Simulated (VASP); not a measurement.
# MgO (Fm-3m) in VASP: further runs

The runs below take MgO through elastic constants, with PBEsol.

All numbers are computed with VASP 6.6.1; they aren't measurements. Logs are shortened: lines on timing, memory, paths and dates and some standing lists are left out, and cuts for length are marked.

## 1. The cell of the first run

The structure is cubic, space group Fm-3m (No. 225). Conventional cell: a = 4.102 Å, b = 4.102 Å, c = 4.102 Å, α = 90.00°, β = 90.00°, γ = 90.00°. Within 2.7 Å of Mg (site symmetry m-3m) lie 6 O at 2.05 Å. Within 2.7 Å of O (site symmetry m-3m) lie 6 Mg at 2.05 Å.

## 2. Elastic constants, PBEsol

INCAR reads:

```
SYSTEM = MgO
PREC = Accurate ; ENCUT = 600
EDIFF = 1E-8 ; ISMEAR = 0
SIGMA = 0.01 ; LREAL = .False.
LASPH = .True. ; NELM = 100
ALGO = Normal ; ISIF = 3
LWAVE = .False. ; LCHARG = .False.
GGA = PS ; IBRION = 6
NFREE = 2 ; POTIM = 0.015
NSW = 1
```

KPOINTS reads:

```
regular mesh
0
Gamma
  10 10 10
  0 0 0
```

POSCAR reads:

```
MgO
1.0
    0.0000000000      2.0511976960      2.0511976960
    2.0511976960      0.0000000000      2.0511976960
    2.0511976960      2.0511976960      0.0000000000
Mg O
1 1
Direct
    0.0000000000      0.0000000000      0.0000000000
    0.5000000000      0.5000000000      0.5000000000
```

Potentials or basis: VASP PAW PBE potentials, release 64 (Mg, O).

Launch:

```console
$ cat potpaw_PBE.64/Mg/POTCAR potpaw_PBE.64/O/POTCAR > POTCAR
$ mpirun -np 1 vasp_std > vasp.out
```

OUTCAR:

```text
SYSTEM = MgO
   PREC = Accurate
   ENCUT = 600
   EDIFF = 1E-8
   ISMEAR = 0
   LREAL = .False.
   LASPH = .True.
   NELM = 100
   ISIF = 3
   GGA = PS
   IBRION = 6
   NFREE = 2
   POTIM = 0.015
   NSW = 1

 ion  position               nearest neighbor table
   1  0.000  0.000  0.000-   2 2.05   2 2.05   2 2.05   2 2.05   2 2.05   2 2.05
   2  0.500  0.500  0.500-   1 2.05   1 2.05   1 2.05   1 2.05   1 2.05   1 2.05

  LATTYP: Found a face centered cubic cell.
 ALAT       =     4.1023953920

  Lattice vectors:

 A1 = (   0.0000000000,   2.0511976960,   2.0511976960)
 A2 = (   2.0511976960,   0.0000000000,   2.0511976960)
 A3 = (   2.0511976960,   2.0511976960,   0.0000000000)

Analysis of symmetry for initial positions (statically):
=====================================================================
 Subroutine PRICEL returns:
 Original cell was already a primitive cell.

 Routine SETGRP: Setting up the symmetry group for a
 face centered cubic supercell.

 Subroutine GETGRP returns: Found 48 space group operations
 (whereof 48 operations were pure point group operations)
 out of a pool of 48 trial point group operations.

The static configuration has the point symmetry O_h .

Analysis of symmetry for dynamics (positions and initial velocities):
=====================================================================
 Subroutine PRICEL returns:
 Original cell was already a primitive cell.

 Routine SETGRP: Setting up the symmetry group for a
 face centered cubic supercell.

 Subroutine GETGRP returns: Found 48 space group operations
 (whereof 48 operations were pure point group operations)
 out of a pool of 48 trial point group operations.

The dynamic configuration has the point symmetry O_h .

 Subroutine INISYM returns: Found 48 space group operations
 (whereof 48 operations are pure point group operations),
 and found     1 'primitive' translations

----------------------------------------------------------------------------------------

                                     Primitive cell

  volume of cell :      17.2605

  direct lattice vectors                    reciprocal lattice vectors
     0.000000000  2.051197696  2.051197696    -0.243760024  0.243760024  0.243760024
     2.051197696  0.000000000  2.051197696     0.243760024 -0.243760024  0.243760024
     2.051197696  2.051197696  0.000000000     0.243760024  0.243760024 -0.243760024

  length of vectors
     2.900831601  2.900831601  2.900831601     0.422204747  0.422204747  0.422204747

  position of ions in fractional coordinates (direct lattice)
     0.000000000  0.000000000  0.000000000
     0.500000000  0.500000000  0.500000000

  ion indices of the primitive-cell ions
   primitive index   ion index
                 1           1
                 2           2

----------------------------------------------------------------------------------------

 KPOINTS: regular mesh

Automatic generation of k-mesh.
 Grid dimensions read from file:
 generate k-points for:   10   10   10
[... 104 lines left out ...]

 number of electron       7.9999997 magnetization

 Free energy of the ion-electron system (eV)
  ---------------------------------------------------
  ext. energy  EPLUGINS =         0.00000000
  ---------------------------------------------------
  free energy    TOTEN  =       -12.45447621 eV

  energy without entropy =      -12.45447621  energy(sigma->0) =      -12.45447621

------------------------ aborting loop because EDIFF is reached ----------------------------------------

  FORCE on cell =-STRESS in cart. coord.  units (eV):
  Direction    XX          YY          ZZ          XY          YZ          ZX
  --------------------------------------------------------------------------------------
  -------------------------------------------------------------------------------------
  Total        1.5525379      1.5525379      1.5525379      0.0000000      0.0000000      0.0000000
  in kB      144.1120315    144.1120315    144.1120315      0.0000000      0.0000000      0.0000000
  external PRESSURE =     144.1120315 kB  Pullay stress =       0.0000000 kB
[... 89 lines left out ...]
  FREE ENERGIE OF THE ION-ELECTRON SYSTEM (eV)
  ---------------------------------------------------
  free  energy   TOTEN  =       -12.4257007936 eV

  energy  without entropy=      -12.4257007936  energy(sigma->0) =      -12.42570079

[... ionic steps 4 to 14 ...]

--------------------------------------- Ionic step       15  -------------------------------------------

 number of electron       7.9999997 magnetization

------------------------ aborting loop because EDIFF is reached ----------------------------------------
[... 67 lines left out ...]
--------------------------------------- Ionic step       17  -------------------------------------------

 number of electron       7.9999999 magnetization

 Free energy of the ion-electron system (eV)
  ---------------------------------------------------
  ext. energy  EPLUGINS =         0.00000000
  ---------------------------------------------------
  free energy    TOTEN  =       -12.45360684 eV

  energy without entropy =      -12.45360684  energy(sigma->0) =      -12.45360684

 E-fermi :   3.8164     XC(G=0): -11.6988

 val. band max:        3.6857328729   @ k =   0.0000   0.0000   0.0000
 cond. band min:       9.1252078516   @ k =   0.0000   0.0000   0.0000
 fundamental gap:      5.4394749787
 Fermi energy:         3.8163608359

 k-point     1 :       0.0000    0.0000    0.0000
  band No.  band energies     occupation
      1     -13.9501      2.00000
      2       3.6854      2.00000
      3       3.6857      2.00000
      4       3.6857      2.00000
      5       9.1252      0.00000
      6      19.7566      0.00000
      7      19.7572      0.00000
      8      19.7572      0.00000
[... 243 lines left out ...]
 k-point    24 :       0.4000    0.3000    0.0000
  band No.  band energies     occupation
      1     -12.4925      2.00000
      2      -0.2097      2.00000
      3       2.2424      2.00000
      4       2.4875      2.00000
      5      13.6533      0.00000
      6      14.2325      0.00000
      7      18.0240      0.00000
      8      22.7862      0.00000

 [... further k-points ...]
[... 5 lines left out ...]
  --------------------------------------------------------------------------------------
  -------------------------------------------------------------------------------------
  Total        1.5639026      1.5516941      1.5516941      0.0000000      0.0000000      0.0000000
  in kB      145.1669466    144.0337035    144.0337035      0.0000000      0.0000000      0.0000000
  external PRESSURE =     144.4114512 kB  Pullay stress =       0.0000000 kB
[... 17 lines left out ...]
  FREE ENERGIE OF THE ION-ELECTRON SYSTEM (eV)
  ---------------------------------------------------
  free  energy   TOTEN  =       -12.4536068402 eV

  energy  without entropy=      -12.4536068402  energy(sigma->0) =      -12.45360684

 INTERNAL STRAIN TENSORS FROM STRAINED CELLS
 ============================================

 INTERNAL STRAIN TENSOR FOR ION    1 for displacements in x,y,z  (eV/Angst):
          X           Y           Z          XY          YZ          ZX
  --------------------------------------------------------------------------------
  x    -0.00000    -0.00000     0.00000     0.00000     0.00000    -0.00000
  y    -0.00000     0.00000    -0.00000    -0.00000     0.00000     0.00000
  z    -0.00000     0.00000     0.00000    -0.00000    -0.00000     0.00000

 INTERNAL STRAIN TENSORS FROM DISPLACED ATOMS
 ============================================

 INTERNAL STRAIN TENSOR FOR ION    1 for displacements in x,y,z  (eV/Angst):
          X           Y           Z          XY          YZ          ZX
  --------------------------------------------------------------------------------
  x     0.00000     0.00000     0.00000     0.00000     0.00000     0.00000
  y     0.00000     0.00000     0.00000     0.00000     0.00000     0.00000
  z     0.00000     0.00000     0.00000     0.00000     0.00000     0.00000

 INTERNAL STRAIN TENSOR FOR ION    2 for displacements in x,y,z  (eV/Angst):
          X           Y           Z          XY          YZ          ZX
  --------------------------------------------------------------------------------
  x     0.00000     0.00000     0.00000     0.00000     0.00000     0.00000
  y     0.00000     0.00000     0.00000     0.00000     0.00000     0.00000
  z     0.00000     0.00000     0.00000     0.00000     0.00000     0.00000

 Eigenvectors and eigenvalues of the dynamical matrix
 ----------------------------------------------------

   1 f  =   14.010523 THz    88.030715 2PiTHz  467.340759 cm-1    57.942843 meV
             X         Y         Z           dx          dy          dz
      0.000000  0.000000  0.000000    -0.000000   -0.630323   -0.000000
      2.051198  2.051198  2.051198     0.000000    0.776333   -0.000000
[... 21 lines left out ...]
   6 f/i=    0.004782 THz     0.030044 2PiTHz    0.159499 cm-1     0.019775 meV
             X         Y         Z           dx          dy          dz
      0.000000  0.000000  0.000000    -0.352124    0.628070    0.290223
      2.051198  2.051198  2.051198    -0.285898    0.509945    0.235639

--------------------------------------------------------------------------------------------------------

 ELASTIC MODULI CONTR FROM IONIC RELAXATION (kBar)
 Direction    XX          YY          ZZ          XY          YZ          ZX
 --------------------------------------------------------------------------------
 XX           0.0000      0.0000      0.0000      0.0000      0.0000      0.0000
 YY           0.0000      0.0000      0.0000      0.0000      0.0000      0.0000
 ZZ           0.0000      0.0000      0.0000      0.0000      0.0000      0.0000
 XY           0.0000      0.0000      0.0000      0.0000      0.0000      0.0000
 YZ           0.0000      0.0000      0.0000      0.0000      0.0000      0.0000
 ZX           0.0000      0.0000      0.0000      0.0000      0.0000      0.0000
 --------------------------------------------------------------------------------

 TOTAL ELASTIC MODULI (kBar)
 Direction    XX          YY          ZZ          XY          YZ          ZX
 --------------------------------------------------------------------------------
 XX        4145.8912    988.8453    988.8453      0.0000      0.0000     -0.0000
 YY         988.8453   4145.8912    988.8453      0.0000     -0.0000      0.0000
 ZZ         988.8453    988.8453   4145.8912      0.0000      0.0000      0.0000
 XY           0.0000      0.0000      0.0000   1586.7681     -0.0000      0.0000
 YZ           0.0000     -0.0000      0.0000     -0.0000   1586.7681      0.0000
 ZX          -0.0000      0.0000      0.0000      0.0000      0.0000   1586.7681
 --------------------------------------------------------------------------------
```

It took 4.4 min on 1 thread of AMD EPYC 9R45 (Zen 5), shared host; peak memory 0.21 GiB.

Results:

| Quantity | Value |
| --- | --- |
| Elastic constants C11, C12, C44 | 429, 113, 159 GPa |
| Voigt bulk modulus | 219 GPa |
| Highest phonon frequency at Γ, LO-TO splitting left out | 467 cm⁻¹ |

Phonon frequencies in cm⁻¹ (negative: imaginary):
| q point | frequencies |
| --- | --- |
| (0.000, 0.000, 0.000) | 0 0 0 467 467 467 |

Elastic tensor in Voigt notation (GPa, in the Cartesian axes of the cell as first typed):
```
429 113 113   0   0   0
113 429 113   0   0   0
113 113 429   0   0   0
  0   0   0 159   0   0
  0   0   0   0 159   0
  0   0   0   0   0 159
```

Clamped-ion elastic tensor (GPa):
```
429 113 113   0   0   0
113 429 113   0   0   0
113 113 429   0   0   0
  0   0   0 159   0   0
  0   0   0   0 159   0
  0   0   0   0   0 159
```

Note on the elastic constants: the cell is under a pressure of 14.4 GPa, the mean of the first three numbers on OUTCAR's first "in kB" line. With IBRION = 6, VASP's tables follow a convention in which the nine constants of the upper-left block (C11, C12, …, C33) lack the cell's pressure, while stability, moduli and sound speeds follow from the slopes of stress against strain, which include it. So 14.4 GPa was added to those nine, and the others, such as C44, are unchanged. That makes C11 429 GPa in place of 415, and the Voigt bulk modulus 219 GPa in place of 204. The table in the OUTCAR excerpt is as VASP printed it.

Caveat: the cell is under stress, which shifts elastic constants; the PAW data sets were made with another functional, which shifts forces and pressure a little.

## 3. Elastic constants, PBEsol

This run uses another cell than the first one, of 8.84 Å³/atom, 1.024 times its volume.

INCAR reads:

```
SYSTEM = MgO
ALGO = Normal ; EDIFF = 1E-8
ENCUT = 600 ; GGA = PS
IBRION = 6 ; ISIF = 3
ISMEAR = 0 ; LASPH = .TRUE.
LCHARG = .FALSE. ; LREAL = .FALSE.
LWAVE = .FALSE. ; NBANDS = 11
NELM = 80 ; NFREE = 2
NSW = 1 ; POTIM = 0.015
PREC = Accurate ; SIGMA = 0.01
```

KPOINTS reads:

```
k-points
0
G
  10 10 10
  0 0 0
```

POSCAR reads:

```
MgO
1.0
    0.0000000000      2.0677629334      2.0677629334
    2.0677629334      0.0000000000      2.0677629334
    2.0677629334      2.0677629334      0.0000000000
Mg O
1 1
Direct
    0.0000000000      0.0000000000      0.0000000000
    0.5000000000      0.5000000000      0.5000000000
```

Potentials or basis: VASP PAW PBE potentials, release 64 (Mg, O).

Launch:

```console
$ cat potpaw_PBE.64/Mg/POTCAR potpaw_PBE.64/O/POTCAR > POTCAR
$ mpirun -np 1 vasp_std > vasp.out
```

OUTCAR:

```text
SYSTEM = MgO
   EDIFF = 1E-8
   ENCUT = 600
   GGA = PS
   IBRION = 6
   ISIF = 3
   ISMEAR = 0
   LASPH = .TRUE.
   LREAL = .FALSE.
   NELM = 80
   NFREE = 2
   NSW = 1
   POTIM = 0.015
   PREC = Accurate

 ion  position               nearest neighbor table
[... 786 lines left out ...]
   1 f  =   13.306049 THz    83.604372 2PiTHz  443.842021 cm-1    55.029372 meV
             X         Y         Z           dx          dy          dz
      0.000000  0.000000  0.000000    -0.630171   -0.007697   -0.001567
      2.067763  2.067763  2.067763     0.776356    0.009483    0.001930
[... 21 lines left out ...]
   6 f/i=    0.002772 THz     0.017417 2PiTHz    0.092465 cm-1     0.011464 meV
             X         Y         Z           dx          dy          dz
      0.000000  0.000000  0.000000     0.540856   -0.554389   -0.054318
      2.067763  2.067763  2.067763     0.439014   -0.450000   -0.044090

--------------------------------------------------------------------------------------------------------

 ELASTIC MODULI CONTR FROM IONIC RELAXATION (kBar)
 Direction    XX          YY          ZZ          XY          YZ          ZX
 --------------------------------------------------------------------------------
 XX           0.0000      0.0000      0.0000      0.0000      0.0000      0.0000
 YY           0.0000      0.0000      0.0000      0.0000      0.0000      0.0000
 ZZ           0.0000      0.0000      0.0000      0.0000      0.0000      0.0000
 XY           0.0000      0.0000      0.0000      0.0000      0.0000      0.0000
 YZ           0.0000      0.0000      0.0000      0.0000      0.0000      0.0000
 ZX           0.0000      0.0000      0.0000      0.0000      0.0000      0.0000
 --------------------------------------------------------------------------------

 TOTAL ELASTIC MODULI (kBar)
 Direction    XX          YY          ZZ          XY          YZ          ZX
 --------------------------------------------------------------------------------
 XX        3753.3431    963.0056    963.0056     -0.0000      0.0000     -0.0000
 YY         963.0056   3753.3431    963.0056      0.0000     -0.0000     -0.0000
 ZZ         963.0056    963.0056   3753.3431     -0.0000      0.0000      0.0000
 XY          -0.0000      0.0000     -0.0000   1546.4937      0.0000      0.0000
 YZ           0.0000     -0.0000      0.0000      0.0000   1546.4937     -0.0000
 ZX          -0.0000     -0.0000      0.0000      0.0000     -0.0000   1546.4937
 --------------------------------------------------------------------------------
```

OSZICAR:

```text
N       E                     dE             d eps       ncg     rms          rms(c)
DAV:   1     0.196013538251E+02    0.19601E+02   -0.50439E+03  1138   0.735E+02
DAV:   2    -0.130850148447E+02   -0.32686E+02   -0.31476E+02  1191   0.152E+02
DAV:   3    -0.138865652464E+02   -0.80155E+00   -0.80069E+00  1235   0.209E+01
DAV:   4    -0.138886634332E+02   -0.20982E-02   -0.20982E-02  1136   0.118E+00
[... 179 lines left out ...]
DAV:   4    -0.124859448340E+02   -0.94088E-05   -0.14572E-04  2484   0.959E-02    0.213E-02
DAV:   5    -0.124859424362E+02    0.23978E-05   -0.47062E-06  2472   0.192E-02    0.988E-03
DAV:   6    -0.124859419829E+02    0.45326E-06   -0.22809E-06  2544   0.136E-02    0.109E-03
DAV:   7    -0.124859419824E+02    0.55974E-09   -0.11990E-07  2478   0.306E-03    0.820E-04
DAV:   8    -0.124859419799E+02    0.24849E-08   -0.60030E-09  1317   0.646E-04
  17 F= -.12485942E+02 E0= -.12485942E+02  d E =-.324936E-70
```

stdout:

```text
POSCAR found type information on POSCAR MgO
 POSCAR found :  2 types and       2 ions
 scaLAPACK will be used
 -----------------------------------------------------------------------------
|                                                                             |
|                                                                             |
|     You enforced a specific xc type in the INCAR file but a different       |
|     I HOPE YOU KNOW WHAT YOU ARE DOING!                                     |
[... 32 lines left out ...]
 Finite differences progress:
 bond charge predicted
 Finite differences progress:
 bond charge predicted
 Finite differences progress:
 bond charge predicted
 Finite differences progress:
 bond charge predicted
 Finite differences progress:
 bond charge predicted
 Finite differences progress:
 bond charge predicted
 Finite differences progress:
```

Wall time 5.6 min (1 thread of AMD EPYC 9R45 (Zen 5), shared host); peak memory 0.21 GiB.

Results:

```yaml
Elastic_constants_C11_C12_C44: 385, 106, 155 GPa
Voigt_bulk_modulus: 199 GPa
Highest_phonon_frequency_at_Γ_LO-TO_splitting_left_out: 444 cm⁻¹
```

Phonon frequencies in cm⁻¹ (negative: imaginary):
```
              q point        frequencies
(0.000, 0.000, 0.000)  0 0 0 444 444 444
```

Elastic tensor in Voigt notation (GPa, in the Cartesian axes of the cell as first typed):
```
385 106 106   0   0   0
106 385 106   0   0   0
106 106 385   0   0   0
  0   0   0 155   0   0
  0   0   0   0 155   0
  0   0   0   0   0 155
```

Clamped-ion elastic tensor (GPa):
```
385 106 106   0   0   0
106 385 106   0   0   0
106 106 385   0   0   0
  0   0   0 155   0   0
  0   0   0   0 155   0
  0   0   0   0   0 155
```

Note on the elastic constants: here the cell is under a pressure of 9.4 GPa, so 9.4 GPa was added to the nine constants of the upper-left block (C11, C12, …, C33). That makes C11 385 GPa in place of 375, and the Voigt bulk modulus 199 GPa in place of 189. The table in the OUTCAR excerpt is as VASP printed it.

Caveat: the cell is under stress, which shifts elastic constants; the PAW data sets were made with another functional, which shifts forces and pressure a little.
